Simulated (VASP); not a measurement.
# BAsH2 in VASP: a series of runs

BAsH2 is run at these levels: PBE+D3(BJ); tasks: single point.

Program: VASP 6.6.1. These are calculated values, not measurements. Logs are shortened: lines on timing, memory, paths and dates and some standing lists are left out, and cuts for length are marked.

## Step 1: The cell of the first run

The cell holds a slab with vacuum, 4 atoms: a = 3.399 Å, b = 3.399 Å, c = 32.000 Å, α = 90.00°, β = 90.00°, γ = 120.00°.

## Step 2: Single point, PBE+D3(BJ)

The input, INCAR:

```
PREC = Accurate
ENCUT = 420
EDIFF = 1E-6
ISMEAR = 0
SIGMA = 0.02
LREAL = F
LASPH = T
NELM = 120
ALGO = Normal
ISIF = 2
LWAVE = F
LCHARG = T
LDIPOL = T
IDIPOL = 3
DIPOL = 0.5 0.5 0.497
GGA = PE
IVDW = 12
LELF = T
LVHAR = T
LVACPOTAV = T
NBANDS = 13
GGA_COMPAT = F
NELMDL = -8
```

The input, KPOINTS:

```
regular mesh
0
Gamma
  9 9 1
```

The input, POSCAR:

```
BAsH2
1.0
    3.3990000000      0.0000000000      0.0000000000
   -1.6995000000      2.9436203475      0.0000000000
    0.0000000000      0.0000000000     32.0000000000
B As H
1 1 2
Direct
    0.3333333333      0.6666666667      0.5095763007
    0.6666666667      0.3333333333      0.4902871469
    0.3333333333      0.6666666667      0.5485688441
    0.6666666667      0.3333333333      0.4409750941
```

Potentials or basis: VASP PAW PBE potentials, release 64 (B, As, H).

Command:

```
$ cat potpaw_PBE.64/B/POTCAR potpaw_PBE.64/As/POTCAR potpaw_PBE.64/H/POTCAR > POTCAR
$ mpirun -np 1 vasp_std > vasp.out
```

OUTCAR:

```text
PREC = Accurate
   ENCUT = 420
   EDIFF = 1E-6
   ISMEAR = 0
   LREAL = F
   LASPH = T
   NELM = 120
   ISIF = 2
   GGA = PE
   IVDW = 12
   NELMDL = -8
 IVDW          = 12

 ion  position               nearest neighbor table
   1  0.333  0.667  0.510-   3 1.25   2 2.06   2 2.06   2 2.06
   2  0.667  0.333  0.490-   4 1.58   1 2.06   1 2.06   1 2.06
   3  0.333  0.667  0.549-   1 1.25
   4  0.667  0.333  0.441-   2 1.58

  LATTYP: Found a hexagonal cell.
 ALAT       =     3.3990000000
 C/A-ratio  =     9.4145336864

  Lattice vectors:

 A1 = (   3.3990000000,   0.0000000000,   0.0000000000)
 A2 = (  -1.6995000000,   2.9436203475,   0.0000000000)
 A3 = (   0.0000000000,   0.0000000000,  32.0000000000)

Analysis of symmetry for initial positions (statically):
=====================================================================
 Subroutine PRICEL returns:
 Original cell was already a primitive cell.

 Routine SETGRP: Setting up the symmetry group for a
 hexagonal supercell.

 Subroutine GETGRP returns: Found  6 space group operations
 (whereof  6 operations were pure point group operations)
 out of a pool of 24 trial point group operations.

The static configuration has the point symmetry C_3v.

Analysis of symmetry for dynamics (positions and initial velocities):
=====================================================================
 Subroutine PRICEL returns:
 Original cell was already a primitive cell.

 Routine SETGRP: Setting up the symmetry group for a
 hexagonal supercell.

 Subroutine GETGRP returns: Found  6 space group operations
 (whereof  6 operations were pure point group operations)
 out of a pool of 24 trial point group operations.

The dynamic configuration has the point symmetry C_3v.

 Subroutine INISYM returns: Found  6 space group operations
 (whereof  6 operations are pure point group operations),
 and found     1 'primitive' translations

----------------------------------------------------------------------------------------

                                     Primitive cell

  volume of cell :     320.1717

  direct lattice vectors                    reciprocal lattice vectors
     3.399000000  0.000000000  0.000000000     0.294204178  0.169858861  0.000000000
    -1.699500000  2.943620348  0.000000000     0.000000000  0.339717722  0.000000000
     0.000000000  0.000000000 32.000000000     0.000000000  0.000000000  0.031250000

  length of vectors
     3.399000000  3.399000000 32.000000000     0.339717722  0.339717722  0.031250000

  position of ions in fractional coordinates (direct lattice)
     0.333333333  0.666666667  0.509576301
     0.666666667  0.333333333  0.490287147
     0.333333333  0.666666667  0.548568844
     0.666666667  0.333333333  0.440975094

  ion indices of the primitive-cell ions
   primitive index   ion index
                 1           1
                 2           2
                 3           3
                 4           4

----------------------------------------------------------------------------------------

 KPOINTS: regular mesh

Automatic generation of k-mesh.
 Grid dimensions read from file:
 generate k-points for:    9    9    1

 Generating k-lattice:

  Cartesian coordinates                     Fractional coordinates (reciprocal lattice)
     0.032689353  0.018873207  0.000000000     0.111111111  0.000000000  0.000000000
     0.000000000  0.037746414  0.000000000     0.000000000  0.111111111  0.000000000
     0.000000000  0.000000000  0.031250000     0.000000000  0.000000000  1.000000000

  Length of vectors
     0.037746414  0.037746414  0.031250000

  Shift w.r.t. Gamma in fractional coordinates (k-lattice)
     0.000000000  0.000000000  0.000000000

 Subroutine IBZKPT returns following result:
 ===========================================

 Found     12 irreducible k-points:

 Following reciprocal coordinates:
            Coordinates               Weight
  0.000000  0.000000  0.000000      1.000000
  0.111111  0.000000  0.000000      6.000000
  0.222222  0.000000  0.000000      6.000000
  0.333333  0.000000  0.000000      6.000000
  0.444444  0.000000  0.000000      6.000000
  0.111111  0.111111  0.000000      6.000000
  0.222222  0.111111  0.000000     12.000000
  0.333333  0.111111  0.000000     12.000000
  0.444444  0.111111  0.000000      6.000000
  0.222222  0.222222  0.000000      6.000000
  0.333333  0.222222  0.000000     12.000000
  0.333333  0.333333  0.000000      2.000000
   k-points           NKPTS =     12   k-points in BZ     NKDIM =     12   number of bands    NBANDS=     13
   number of dos      NEDOS =    301   number of ions     NIONS =      4
   total plane-waves  NPLWV = 124416
   dimension x,y,z NGX =    24 NGY =   24 NGZ =  216
   dimension x,y,z NGXF=    48 NGYF=   48 NGZF=  432
   ions per type =               1   1   2
   NGX,Y,Z   is equivalent  to a cutoff of  11.74, 11.74, 11.22 a.u.
   NGXF,Y,Z  is equivalent  to a cutoff of  23.48, 23.48, 22.44 a.u.
 SYSTEM =  unknown system
   PREC   = accura    normal or accurate (medium, high low for compatibility)
   ISTART =      0    job   : 0-new  1-cont  2-samecut
   ICHARG =      2    charge: 1-file 2-atom 10-const
   ISPIN  =      1    spin polarized calculation?
   LNONCOLLINEAR =      F non collinear calculations
   LSORBIT =      F    spin-orbit coupling
   LASPH  =      T    aspherical Exc in radial PAW
   ENCUT  =  420.0 eV  30.87 Ry    5.56 a.u.   5.68  5.68 53.47*2*pi/ulx,y,z
   NELM   =    120;   NELMIN=  2; NELMDL= -8     # of ELM steps
   EDIFF  = 0.1E-05   stopping-criterion for ELM
   LREAL  =      F    real-space projection
   EDIFFG = 0.1E-04   stopping-criterion for IOM
   NSW    =      0    number of steps for IOM
   IBRION =     -1    ionic relax: 0-MD 1-quasi-New 2-CG
   NFREE  =      0    steps in history (QN), initial steepest desc. (CG)
   ISIF   =      2    stress and relaxation
   ISYM   =      2    0-nonsym 1-usesym 2-fastsym
   POTIM  = 0.5000    time-step for ionic-motion
   TEBEG  =    0.0;   TEEND  =   0.0 temperature during run
   PSTRESS=    0.0 pullay stress
   NELECT =      10.0000    total number of electrons
   NUPDOWN=      -1.0000    fix difference up-down
   EMIN   =  10.00;   EMAX   =-10.00  energy-range for DOS
   EFERMI =   0.00;   METHOD = LEGACY
   ISMEAR =     0;   SIGMA  =   0.02  broadening in eV -4-tet -1-fermi 0-gaus
   EFERMI_NEDOS =   21; number of points for ismear=-14 and -15
   IALGO  =     38    algorithm
   IMIX   =      4    mixing-type and parameters
     AMIX     =   0.40;   BMIX     =  1.00
     AMIX_MAG =   1.60;   BMIX_MAG =  1.00
  volume/ion in A,a.u.               =      80.04       540.16
  Fermi-wavevector in a.u.,A,eV,Ry     =   0.515562  0.974270  3.616479  0.265804
  Thomas-Fermi vector in A             =   1.531067
   LORBIT       =      0    0 simple, 1 ext, 2 COOP (PROOUT), +10 PAW based schemes
   GGA     = PE    functional components
   LHFCALC =     F    Hartree Fock is set to
   AEXX    =    0.0000 exact exchange contribution
   IVDW    =    12    specifies the selected vdW correction
   LEPSILON=     F    determine dielectric tensor
   LRPA    =     F    only Hartree local field effects (RPA)
 non-spin polarized calculation
 Gauss-broadening in eV      SIGMA  =   0.02
  energy-cutoff  :      420.00
  volume of cell :      320.17
 maximum number of plane-waves:      6290
 NGX is ok and might be reduce to    24
   NGX = 11   NGY = 11   NGZ =107

 number of electron      10.0000000 magnetization

 dipolmoment           0.000000      0.000000     -0.000002 electrons x Angstroem

 number of electron       9.9999999 magnetization

 dipolmoment           0.000000      0.000000      0.051057 electrons x Angstroem

 Free energy of the ion-electron system (eV)
  ---------------------------------------------------
  ext. energy  EPLUGINS =         0.00000000
  ---------------------------------------------------
  free energy    TOTEN  =       -18.21621612 eV

  energy without entropy =      -18.21621612  energy(sigma->0) =      -18.21621612

 E-fermi :  -3.9119     XC(G=0):  -1.6242

 val. band max:       -4.0217841798   @ k =   0.0000   0.0000   0.0000
 cond. band min:      -0.6934331514   @ k =   0.3333   0.0000   0.0000
 fundamental gap:      3.3283510284
 Fermi energy:        -3.9119005771

 k-point     1 :       0.0000    0.0000    0.0000
  band No.  band energies     occupation
      1     -17.2490      2.00000
      2     -10.7205      2.00000
      3      -6.5926      2.00000
      4      -4.0218      2.00000
      5      -4.0218      2.00000
      6      -0.5511      0.00000
      7      -0.1228      0.00000
      8       0.5957      0.00000
      9       0.8676      0.00000
     10       1.1867      0.00000
     11       1.2995      0.00000
     12       1.2995      0.00000
     13       1.6429      0.00000

 k-point     2 :       0.1111    0.0000    0.0000
  band No.  band energies     occupation
      1     -17.0826      2.00000
      2     -10.6151      2.00000
      3      -6.5788      2.00000
      4      -5.1871      2.00000
      5      -4.3860      2.00000
      6      -0.4037      0.00000
      7       0.2802      0.00000
      8       0.7996      0.00000
      9       1.0377      0.00000
     10       1.3264      0.00000
     11       1.6349      0.00000
     12       1.8938      0.00000
     13       1.9029      0.00000
[... 129 lines left out ...]
 k-point    11 :       0.3333    0.2222    0.0000
  band No.  band energies     occupation
      1     -14.8304      2.00000
      2     -11.2438      2.00000
      3      -8.3166      2.00000
      4      -7.8518      2.00000
      5      -6.7634      2.00000
      6       0.5110      0.00000
      7       1.1354      0.00000
      8       2.6782      0.00000
      9       2.9067      0.00000
     10       4.1334      0.00000
     11       4.6396      0.00000
     12       4.8954      0.00000
     13       5.2629      0.00000

 k-point    12 :       0.3333    0.3333    0.0000
  band No.  band energies     occupation
      1     -14.5726      2.00000
      2     -11.3509      2.00000
      3      -8.6398      2.00000
      4      -7.8856      2.00000
      5      -6.9039      2.00000
      6       0.7782      0.00000
      7       0.8821      0.00000
      8       2.5587      0.00000
      9       4.6234      0.00000
     10       4.6850      0.00000
     11       5.2162      0.00000
     12       5.5136      0.00000
     13       5.8289      0.00000

------------------------ aborting loop because EDIFF is reached ----------------------------------------

 Edisp (eV)   -0.37206

 E8    (eV) :    -0.1423

  FORCE on cell =-STRESS in cart. coord.  units (eV):
  Direction    XX          YY          ZZ          XY          YZ          ZX
  --------------------------------------------------------------------------------------
  -------------------------------------------------------------------------------------
  Total      -0.07359    -0.07359    -2.42197     0.00000    -0.00000    -0.00000
  in kB      -0.36823    -0.36823   -12.11981     0.00000    -0.00000    -0.00000
  external pressure =       -4.29 kB  Pullay stress =        0.00 kB

 VOLUME and BASIS-vectors are now :
 -----------------------------------------------------------------------------
  energy-cutoff  :      420.00
  volume of cell :      320.17
      direct lattice vectors                 reciprocal lattice vectors
     3.399000000  0.000000000  0.000000000     0.294204178  0.169858861  0.000000000
    -1.699500000  2.943620348  0.000000000     0.000000000  0.339717722  0.000000000
     0.000000000  0.000000000 32.000000000     0.000000000  0.000000000  0.031250000

 POSITION                                       TOTAL-FORCE (eV/Angst)
 -----------------------------------------------------------------------------------
     -0.00000      1.96241     16.30644        -0.000000      0.000000      0.511637
      1.69950      0.98121     15.68919        -0.000000      0.000000     -0.430846
     -0.00000      1.96241     17.55420         0.000000     -0.000000     -0.805836
      1.69950      0.98121     14.11120         0.000000      0.000000      0.725044
 -----------------------------------------------------------------------------------
    total drift:                               -0.000000     -0.000000     -0.000264

  FREE ENERGIE OF THE ION-ELECTRON SYSTEM (eV)
  ---------------------------------------------------
  free  energy   TOTEN  =       -18.5882735180 eV

  energy  without entropy=      -18.5882735180  energy(sigma->0) =      -18.58827352

 vacuum level on the upper side and lower side of the slab         1.429         0.505
```

It took 67 s on 1 thread of Intel Xeon (Emerald Rapids), shared host; peak memory 0.36 GiB.

Results:

```yaml
Free_energy: -18.5883 eV
Largest_force: 0.806 eV/Å
Band_gap_on_the_k_mesh: 3.33 eV (least direct gap 3.47 eV)
Dispersion_energy_per_atom: -0.093 eV
```

Forces in eV/Å, atoms in the order of the input:
```
B    0.000  0.000  0.512
As   0.000  0.000 -0.431
H    0.000  0.000 -0.806
H    0.000  0.000  0.725
```

(Continued in part 2 of 2.)
